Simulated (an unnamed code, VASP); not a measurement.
One calculation of Ge, two programs

```
Ge
1.0
     5.97223    0.00000    0.00000
    -2.98611    5.17210    0.00000
     0.00000    0.00000    5.90083
Ge
9
Direct
  0.53411 0.13650 0.41958
  0.86350 0.39761 0.08624
  0.60239 0.46589 0.75291
  0.13650 0.53411 0.58042
  0.39761 0.86350 0.91376
  0.46589 0.60239 0.24709
  0.83048 0.00000 0.66667
  0.00000 0.83048 0.33333
  0.16952 0.16952 0.00000
```

Alike in both runs: functional PBE; k mesh 6 × 6 × 6; occupations gaussian, width 0.1 eV; no spin polarisation.

The unnamed code relaxed the structure, and its values are those at the end. VASP's run is a single point on that final structure, the one shown.

|  | VASP | unnamed code |
| --- | --- | --- |
| version | VASP 6.6.1 | unnamed code |
| potentials or method | VASP PAW PBE potentials, release 64 (Ge_d) | scalar-relativistic, plane waves, PAW |
| plane-wave cutoff (eV) | 520 | 420 |
| valence electrons in the cell | 126 | 126 |

|  | VASP | unnamed code | unnamed code less VASP |
| --- | --- | --- | --- |
| gap on the k mesh at the Fermi level (eV) | none | none | - |
| pressure (GPa) | 0.0 | 0.0 | 0.00 |

A gap of «none» marks a metal or a gap that the smearing closes.

Time and hardware:

- unnamed code: 5.9 min of wall time on 1 thread of an Arm Neoverse V1, started by `dft run input.yaml --threads 1 --pin off --max-ram 2560MiB --backend cpu --events-out ev --progress --plain --runs-dir out`.

Each time is that of a single run on a host shared with other jobs, which can slow it. The unnamed code's time covers its whole relaxation, of 6 steps. The unnamed code was a development build. These times show the scale of the cost.
